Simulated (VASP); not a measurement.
# ZrSb4S3 (R-3m) in VASP: a series of runs

The runs below take ZrSb4S3 through single point, with PBE.

Everything below comes from runs of VASP 6.6.1. Logs are shortened: lines on timing, memory, paths and dates and some standing lists are left out, and cuts for length are marked.

### 1 The cell of the first run

It takes space group R-3m (No. 166, trigonal). Conventional cell: a = 7.506 Å, b = 7.506 Å, c = 11.884 Å, α = 90.00°, β = 90.00°, γ = 120.00°. Zr (site symmetry -3m) has 6 Sb at 2.94 Å and 6 S at 3.75 Å within 3.9 Å. Sb (site symmetry -3m) has 6 S at 2.94 Å and 6 Sb at 3.75 Å within 3.9 Å. Sb (site symmetry 2/m) has 2 Zr at 2.94 Å and 4 S at 2.94 Å and 6 Sb at 3.75 Å within 3.9 Å. Within 3.9 Å of S (site symmetry 2/m) lie 6 Sb at 2.94 Å and 4 S at 3.75 Å and 2 Zr at 3.75 Å.

The cell was generated, and may not be a known phase.

### 2 Single point, PBE

INCAR reads:

```
SYSTEM = ZrSb4S3
PREC = Accurate
ENCUT = 500
EDIFF = 1E-6
ISMEAR = 0
SIGMA = 0.2
LREAL = .False.
LASPH = .True.
NELM = 120
ALGO = Normal
ISIF = 2
LWAVE = .False.
LCHARG = .True.
GGA = PE
LELF = .True.
LVHAR = .True.
NBANDS = 35
GGA_COMPAT = .False.
```

KPOINTS reads:

```
regular mesh
0
Gamma
  3 3 3
  0 0 0
```

POSCAR reads:

```
ZrSb4S3
1.0
    3.7530746033      2.1668386325      3.9613577807
   -3.7530746033      2.1668386325      3.9613577807
    0.0000000000     -4.3336772650      3.9613577807
Zr Sb S
1 4 3
Direct
    0.0000000000      0.0000000000      0.0000000000
    0.5000000000      0.5000000000      0.5000000000
    0.0000000000      0.0000000000      0.5000000000
    0.5000000000      0.0000000000      0.0000000000
    0.0000000000      0.5000000000      0.0000000000
    0.5000000000      0.5000000000      0.0000000000
    0.0000000000      0.5000000000      0.5000000000
    0.5000000000      0.0000000000      0.5000000000
```

Potentials or basis: VASP PAW PBE potentials, release 64 (Zr_sv, Sb, S).

Started as:

```sh
$ cat potpaw_PBE.64/Zr_sv/POTCAR potpaw_PBE.64/Sb/POTCAR potpaw_PBE.64/S/POTCAR > POTCAR
$ mpirun -np 1 vasp_std > vasp.out
```

OUTCAR:

```text
SYSTEM = ZrSb4S3
   PREC = Accurate
   ENCUT = 500
   EDIFF = 1E-6
   ISMEAR = 0
   LREAL = .False.
   LASPH = .True.
   NELM = 120
   ISIF = 2
   GGA = PE

 ion  position               nearest neighbor table
   1  0.000  0.000  0.000-   3 2.94   3 2.94   5 2.94   4 2.94   5 2.94   4 2.94
   2  0.500  0.500  0.500-   6 2.94   6 2.94   8 2.94   7 2.94   8 2.94   7 2.94   4 3.75   5 3.75
                             5 3.75   4 3.75   3 3.75   3 3.75
   3  0.000  0.000  0.500-   1 2.94   1 2.94   8 2.94   7 2.94   7 2.94   8 2.94   5 3.75   4 3.75
                             4 3.75   5 3.75   2 3.75   2 3.75
   4  0.500  0.000  0.000-   8 2.94   8 2.94   1 2.94   6 2.94   6 2.94   1 2.94   2 3.75   3 3.75
                             2 3.75   3 3.75   5 3.75   5 3.75
   5  0.000  0.500  0.000-   7 2.94   7 2.94   1 2.94   6 2.94   1 2.94   6 2.94   3 3.75   3 3.75
                             2 3.75   2 3.75   4 3.75   4 3.75
   6  0.500  0.500  0.000-   2 2.94   2 2.94   5 2.94   4 2.94   4 2.94   5 2.94
   7  0.000  0.500  0.500-   5 2.94   5 2.94   2 2.94   3 2.94   3 2.94   2 2.94
   8  0.500  0.000  0.500-   4 2.94   4 2.94   2 2.94   3 2.94   2 2.94   3 2.94

  LATTYP: Found a trigonal (rhomboedric) cell.
 ALAT       =     5.8713809367
 COS(alpha) =     0.1828084382

  Lattice vectors:

 A1 = (   3.7530746033,   2.1668386325,   3.9613577807)
 A2 = (  -3.7530746033,   2.1668386325,   3.9613577807)
 A3 = (   0.0000000000,  -4.3336772650,   3.9613577807)

Analysis of symmetry for initial positions (statically):
=====================================================================
 Subroutine PRICEL returns:
 Original cell was already a primitive cell.

 Routine SETGRP: Setting up the symmetry group for a
 trigonal (rhombohedral) supercell.

 Subroutine GETGRP returns: Found 12 space group operations
 (whereof 12 operations were pure point group operations)
 out of a pool of 12 trial point group operations.

The static configuration has the point symmetry D_3d.

Analysis of symmetry for dynamics (positions and initial velocities):
=====================================================================
 Subroutine PRICEL returns:
 Original cell was already a primitive cell.

 Routine SETGRP: Setting up the symmetry group for a
 trigonal (rhombohedral) supercell.

 Subroutine GETGRP returns: Found 12 space group operations
 (whereof 12 operations were pure point group operations)
 out of a pool of 12 trial point group operations.

The dynamic configuration has the point symmetry D_3d.

 Subroutine INISYM returns: Found 12 space group operations
 (whereof 12 operations are pure point group operations),
 and found     1 'primitive' translations

----------------------------------------------------------------------------------------

                                     Primitive cell

  volume of cell :     193.2899

  direct lattice vectors                    reciprocal lattice vectors
     3.753074603  2.166838633  3.961357781     0.133224104  0.076916972  0.084146233
    -3.753074603  2.166838633  3.961357781    -0.133224104  0.076916972  0.084146233
     0.000000000 -4.333677265  3.961357781     0.000000000 -0.153833944  0.084146233

  length of vectors
     5.871380937  5.871380937  5.871380937     0.175343865  0.175343865  0.175343865

  position of ions in fractional coordinates (direct lattice)
     0.000000000  0.000000000  0.000000000
     0.500000000  0.500000000  0.500000000
     1.000000000  1.000000000  0.500000000
     0.500000000  0.000000000  1.000000000
     0.000000000  0.500000000  1.000000000
     0.500000000  0.500000000  1.000000000
     0.000000000  0.500000000  0.500000000
     0.500000000  0.000000000  0.500000000

  ion indices of the primitive-cell ions
   primitive index   ion index
                 1           1
                 2           2
                 3           3
                 4           4
                 5           5
                 6           6
                 7           7
                 8           8

----------------------------------------------------------------------------------------

 KPOINTS: regular mesh

Automatic generation of k-mesh.
 Grid dimensions read from file:
 generate k-points for:    3    3    3

 Generating k-lattice:

  Cartesian coordinates                     Fractional coordinates (reciprocal lattice)
     0.044408035  0.025638991  0.028048744     0.333333333  0.000000000 -0.000000000
    -0.044408035  0.025638991  0.028048744     0.000000000  0.333333333 -0.000000000
     0.000000000 -0.051277981  0.028048744    -0.000000000 -0.000000000  0.333333333

  Length of vectors
     0.058447955  0.058447955  0.058447955

  Shift w.r.t. Gamma in fractional coordinates (k-lattice)
     0.000000000  0.000000000  0.000000000

 Subroutine IBZKPT returns following result:
 ===========================================

 Found      6 irreducible k-points:

 Following reciprocal coordinates:
            Coordinates               Weight
  0.000000  0.000000  0.000000      1.000000
  0.333333  0.000000 -0.000000      6.000000
  0.333333  0.333333 -0.000000      6.000000
 -0.333333  0.333333  0.000000      6.000000
  0.333333  0.333333  0.333333      2.000000
 -0.333333  0.333333  0.333333      6.000000
   k-points           NKPTS =      6   k-points in BZ     NKDIM =      6   number of bands    NBANDS=     35
   number of dos      NEDOS =    301   number of ions     NIONS =      8
   total plane-waves  NPLWV = 110592
   dimension x,y,z NGX =    48 NGY =   48 NGZ =   48
   dimension x,y,z NGXF=    96 NGYF=   96 NGZF=   96
   ions per type =               1   4   3
   NGX,Y,Z   is equivalent  to a cutoff of  13.59, 13.59, 13.59 a.u.
   NGXF,Y,Z  is equivalent  to a cutoff of  27.18, 27.18, 27.18 a.u.
 SYSTEM =  ZrSb4S3
   PREC   = accura    normal or accurate (medium, high low for compatibility)
   ISTART =      0    job   : 0-new  1-cont  2-samecut
   ICHARG =      2    charge: 1-file 2-atom 10-const
   ISPIN  =      1    spin polarized calculation?
   LNONCOLLINEAR =      F non collinear calculations
   LSORBIT =      F    spin-orbit coupling
   LASPH  =      T    aspherical Exc in radial PAW
   ENCUT  =  500.0 eV  36.75 Ry    6.06 a.u.  10.70 10.70 10.70*2*pi/ulx,y,z
   NELM   =    120;   NELMIN=  2; NELMDL= -5     # of ELM steps
   EDIFF  = 0.1E-05   stopping-criterion for ELM
   LREAL  =      F    real-space projection
   EDIFFG = 0.1E-04   stopping-criterion for IOM
   NSW    =      0    number of steps for IOM
   IBRION =     -1    ionic relax: 0-MD 1-quasi-New 2-CG
   NFREE  =      0    steps in history (QN), initial steepest desc. (CG)
   ISIF   =      2    stress and relaxation
   ISYM   =      2    0-nonsym 1-usesym 2-fastsym
   POTIM  = 0.5000    time-step for ionic-motion
   TEBEG  =    0.0;   TEEND  =   0.0 temperature during run
   PSTRESS=    0.0 pullay stress
   NELECT =      50.0000    total number of electrons
   NUPDOWN=      -1.0000    fix difference up-down
   EMIN   =  10.00;   EMAX   =-10.00  energy-range for DOS
   EFERMI =   0.00;   METHOD = LEGACY
   ISMEAR =     0;   SIGMA  =   0.20  broadening in eV -4-tet -1-fermi 0-gaus
   EFERMI_NEDOS =   21; number of points for ismear=-14 and -15
   IALGO  =     38    algorithm
   IMIX   =      4    mixing-type and parameters
     AMIX     =   0.40;   BMIX     =  1.00
     AMIX_MAG =   1.60;   BMIX_MAG =  1.00
  volume/ion in A,a.u.               =      24.16       163.05
  Fermi-wavevector in a.u.,A,eV,Ry     =   1.043106  1.971185 14.804095  1.088070
  Thomas-Fermi vector in A             =   2.177801
   LORBIT       =      0    0 simple, 1 ext, 2 COOP (PROOUT), +10 PAW based schemes
   GGA     = PE    functional components
   LHFCALC =     F    Hartree Fock is set to
   AEXX    =    0.0000 exact exchange contribution
   IVDW    =     0    specifies the selected vdW correction
   LEPSILON=     F    determine dielectric tensor
   LRPA    =     F    only Hartree local field effects (RPA)
 non-spin polarized calculation
 Gauss-broadening in eV      SIGMA  =   0.20
  energy-cutoff  :      500.00
  volume of cell :      193.29
 maximum number of plane-waves:      4923
 NGX is ok and might be reduce to    48

 number of electron      49.9999997 magnetization

 Free energy of the ion-electron system (eV)
  ---------------------------------------------------
  ext. energy  EPLUGINS =         0.00000000
  ---------------------------------------------------
  free energy    TOTEN  =       -36.97636910 eV

  energy without entropy =      -36.85567633  energy(sigma->0) =      -36.91602272

 E-fermi :   7.6091     XC(G=0): -10.0994

 val. band max:        7.5806117995   @ k =   0.3333   0.0000  -0.0000
 cond. band min:       7.6187772852   @ k =  -0.3333   0.3333   0.0000
 fundamental gap:      0.0381654857
 Fermi energy:         7.6090905085

 k-point     1 :       0.0000    0.0000    0.0000
  band No.  band energies     occupation
      1     -41.9797      2.00000
      2     -20.0598      2.00000
      3     -20.0598      2.00000
      4     -19.9802      2.00000
      5      -6.8600      2.00000
      6      -5.4343      2.00000
[... 27 lines left out ...]
     34      10.7298      0.00000
     35      10.8709      0.00000

 k-point     2 :       0.3333    0.0000   -0.0000
  band No.  band energies     occupation
      1     -41.9798      2.00000
      2     -20.0596      2.00000
      3     -20.0592      2.00000
      4     -19.9796      2.00000
      5      -6.5637      2.00000
      6      -5.7587      2.00000
[... 27 lines left out ...]
     34      10.7793      0.00000
     35      11.0997      0.00000

 k-point     3 :       0.3333    0.3333   -0.0000
  band No.  band energies     occupation
      1     -41.9799      2.00000
      2     -20.0592      2.00000
      3     -20.0587      2.00000
      4     -19.9791      2.00000
      5      -6.3532      2.00000
      6      -5.6115      2.00000
[... 27 lines left out ...]
     34      10.4590      0.00000
     35      11.1555      0.00000

 k-point     4 :      -0.3333    0.3333    0.0000
  band No.  band energies     occupation
      1     -41.9799      2.00000
      2     -20.0592      2.00000
      3     -20.0588      2.00000
      4     -19.9791      2.00000
      5      -6.2322      2.00000
      6      -5.8305      2.00000
[... 27 lines left out ...]
     34      10.5254      0.00000
     35      11.0901      0.00000

 k-point     5 :       0.3333    0.3333    0.3333
  band No.  band energies     occupation
      1     -41.9800      2.00000
      2     -20.0585      2.00000
      3     -20.0585      2.00000
      4     -19.9785      2.00000
      5      -6.2521      2.00000
      6      -5.5219      2.00000
[... 27 lines left out ...]
     34       9.7540      0.00000
     35       9.7540      0.00000

 k-point     6 :      -0.3333    0.3333    0.3333
  band No.  band energies     occupation
      1     -41.9800      2.00000
      2     -20.0586      2.00000
      3     -20.0585      2.00000
      4     -19.9785      2.00000
      5      -6.0225      2.00000
      6      -5.7783      2.00000
[... 27 lines left out ...]
     34       9.9241      0.00000
     35       9.9529      0.00000

------------------------ aborting loop because EDIFF is reached ----------------------------------------

  FORCE on cell =-STRESS in cart. coord.  units (eV):
  Direction    XX          YY          ZZ          XY          YZ          ZX
  --------------------------------------------------------------------------------------
  -------------------------------------------------------------------------------------
  Total       -0.4115413     -0.4115413     -0.9318694      0.0000000      0.0000000      0.0000000
  in kB       -3.4112609     -3.4112609     -7.7242541      0.0000000      0.0000000      0.0000000
  external PRESSURE =      -4.8489253 kB  Pullay stress =       0.0000000 kB

 VOLUME and BASIS-vectors are now :
 -----------------------------------------------------------------------------
  energy-cutoff  :      500.00
  volume of cell :      193.29
      direct lattice vectors                 reciprocal lattice vectors
     3.753074603  2.166838633  3.961357781     0.133224104  0.076916972  0.084146233
    -3.753074603  2.166838633  3.961357781    -0.133224104  0.076916972  0.084146233
     0.000000000 -4.333677265  3.961357781     0.000000000 -0.153833944  0.084146233

 POSITION                                       TOTAL-FORCE (eV/Angst)
 -----------------------------------------------------------------------------------
      0.00000      0.00000      0.00000        -0.000000      0.000000      0.000000
      0.00000      0.00000      5.94204         0.000000     -0.000000      0.000000
      0.00000     -2.16684      1.98068        -0.000000     -0.000000      0.000000
      1.87654      1.08342      1.98068        -0.000000     -0.000000     -0.000000
     -1.87654      1.08342      1.98068        -0.000000      0.000000      0.000000
      0.00000      2.16684      3.96136        -0.000000      0.000000      0.000000
     -1.87654     -1.08342      3.96136         0.000000     -0.000000      0.000000
      1.87654     -1.08342      3.96136         0.000000     -0.000000     -0.000000
 -----------------------------------------------------------------------------------
    total drift:                               -0.000000      0.000000     -0.000000

  FREE ENERGIE OF THE ION-ELECTRON SYSTEM (eV)
  ---------------------------------------------------
  free  energy   TOTEN  =       -36.9763691039 eV

  energy  without entropy=      -36.8556763308  energy(sigma->0) =      -36.91602272
```

It took 86 s on 1 thread of Intel Xeon 8481C, shared host; peak memory 0.33 GiB.

Results:

```yaml
Free_energy: -36.9764 eV
Pressure: -0.5 GPa
Band_gap_on_the_k_mesh: zero (bands 25 and 26 overlap by 0.79 eV)
```

Caveat: the k points lie up to 0.37 Å⁻¹ apart, too coarse for converged energies and pressures of a metal; spin-orbit coupling is left out, which moves the levels of the heavy elements.

[end of part 1 of 2]

The gap in the log of VASP goes by the Fermi energy; the results here count the filled bands.